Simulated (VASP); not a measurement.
**GaSb: single point with r2SCAN**

The system is GaSb.

```
CELL_PARAMETERS angstrom
-0.11602 3.07280 3.07280
3.07280 -0.11602 3.07280
3.07280 3.07280 -0.11602
ATOMIC_POSITIONS crystal
Ga 0.99750 0.99750 0.99750
Sb 0.25250 0.25250 0.25250
```

This cell differs from its parent crystal: epitaxial 111 strain +4.0%.

```json
{
  "Program": "VASP 6.6.1",
  "Task": "single point",
  "Functional": "r2SCAN",
  "Potentials or basis": "VASP PAW PBE potentials, release 64 (Ga_d, Sb)",
  "Cutoff": "520 eV",
  "k mesh": "8 × 8 × 8",
  "Occupations": "fermi-dirac, width 0.02 eV",
  "Spin": "no spin polarisation"
}
```

```json
{
 "Pressure": "-2.7 GPa",
 "Largest force": "0.005 eV/Å",
 "Band gap on the k mesh": "0.11 eV, indirect (least direct gap 0.40 eV)"
}
```

Forces in eV/Å, atoms in the order of the input:
```
Ga   0.003  0.003  0.003
Sb  -0.003 -0.003 -0.003
```

Stress tensor (GPa, compression positive):
```
-2.67  1.36  1.36
 1.36 -2.67  1.36
 1.36  1.36 -2.67
```

Levels at points of the mesh, in eV from the valence-band top:
```tsv
k point	band 5	band 6	band 7	band 8	band 9	band 10	band 11	band 12	band 13	band 14
(0.00, 0.00, 0.00)	-15.27	-11.39	-0.14	-0.05	-0.05	0.36	2.92	2.92	3.46	6.37
(0.50, 0.00, 0.00)	-15.27	-9.91	-6.20	-1.03	-0.87	0.74	4.06	4.25	7.11	9.27
(0.50, 0.50, 0.00)	-15.26	-9.06	-6.66	-2.57	-2.20	1.12	1.79	8.54	8.89	10.25
(0.50, 0.50, 0.50)	-15.27	-9.64	-6.13	-1.27	-1.27	0.11	3.88	3.88	6.69	9.90
```

It took 95 s on 1 thread of Intel(R) Xeon(R) Platinum 8259CL CPU @ 2.50GHz (Skylake/Cascade Lake) (shared host), peak memory 0.23 GiB.

Caveat: the cell differs from its parent crystal (epitaxial 111 strain +4.0%); the PAW data sets were made with another functional, which shifts forces and pressure a little; spin-orbit coupling is left out, which moves the levels of the heavy elements. A k mesh can miss the band edges.
